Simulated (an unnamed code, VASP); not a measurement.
SiC in VASP and in the unnamed code

```
CELL_PARAMETERS angstrom
0.00000 -2.16441 -2.31592
0.00000 2.16441 -2.31592
4.32882 0.00000 0.00000
ATOMIC_POSITIONS crystal
Si 0.50000 0.50000 0.50000
Si 0.00000 0.00000 0.00000
C 0.00000 0.50000 0.25000
C 0.50000 0.00000 0.75000
```

Change from the starting cell: mode 4 frozen in at +0.000 Å, normal strain along y +0.0700.

Alike in both runs: task single point; functional LDA; k mesh 10 × 10 × 6; occupations gaussian, width 0.05 eV; no spin polarisation.

```csv
,VASP,unnamed code
version,VASP 6.6.1,unnamed code
potentials or method,"VASP PAW LDA potentials, release 64 (Si, C), cutoff 600 eV","scalar-relativistic, plane waves, PAW"
valence electrons in the cell,16,16
```

|  | VASP | unnamed code | unnamed code less VASP |
| --- | --- | --- | --- |
| gap on the k mesh at the Fermi level (eV) | 0.99 | 1.00 | +0.013 |
| least direct gap on the mesh (eV) | 0.99 | 1.00 | +0.013 |
| pressure (GPa) | -13.6 | -13.9 | -0.22 |
| traceless stress, the component that is largest in VASP (GPa) | -13.14 | -13.14 | -0.002 |

LDA's correlation is that of Perdew and Zunger in VASP and of Perdew and Wang (1992) in the unnamed code.

How long it took:

- unnamed code: 3.5 s of wall time on 1 thread of an AMD EPYC 9R45 (Zen 5), started by `dft run input.yaml --threads 1 --pin off --max-ram 2048MiB --backend cpu --events-out ev --progress --plain --runs-dir out`.

Each time is that of a single run on a host shared with other jobs, which can slow it. A time includes anything else that the run computed. The unnamed code was a development build. These times show the scale of the cost.
